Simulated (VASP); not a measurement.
Here is a VASP 6.6.1 calculation.

Contents of INCAR:

```
ALGO = Fast
EDIFF = 1E-6
ENCUT = 520
GGA = PE
ISIF = 2
ISMEAR = 0
LASPH = True
LCHARG = True
LELF = True
LREAL = False
LVHAR = True
LWAVE = False
NBANDS = 41
NELM = 60
PREC = Accurate
SIGMA = 0.1
```

The input KPOINTS:

```
k-points
0
Gamma
  3 3 6
```

File POSCAR:

```
InGa3Se2
1.0
    6.5428376900      0.0000000000      0.0000000000
   -3.2714188500      5.6662636600      0.0000000000
    0.0000000000      0.0000000000      3.6280937200
In Ga Se
1 3 2
Direct
    0.0000000000      0.0000000000      0.0000000000
    0.5000000000      0.0000000000      0.5000000000
    0.5000000000      0.5000000000      0.5000000000
    0.0000000000      0.5000000000      0.5000000000
    0.3333333300      0.6666666700      0.0000000000
    0.6666666700      0.3333333300      0.0000000000
```

Potentials or basis: VASP PAW PBE potentials, release 64 (In_d, Ga_d, Se).

The run is started by

```bash
$ cat potpaw_PBE.64/In_d/POTCAR potpaw_PBE.64/Ga_d/POTCAR potpaw_PBE.64/Se/POTCAR > POTCAR
$ mpirun -np 1 vasp_std > vasp.out
```

Problem. Estimate the band gap on the k mesh.

Solution. Zero (bands 32 and 33 overlap by 1.55 eV).

Problem. What does it give for the pressure?

Solution. 7.7 GPa.

Stress tensor (GPa, compression positive):
```
 5.64  0.00  0.00
 0.00  5.64  0.00
 0.00  0.00 11.77
```

Caveat: the k points lie up to 0.37 Å⁻¹ apart, too coarse for converged energies and pressures of a metal; spin-orbit coupling is left out, which moves the levels of the heavy elements.

The PBE single point behind this (6 atoms in its input) took 3.3 min on one MPI rank of virtual AMD Turin. The host was shared with other jobs, which can slow a run.
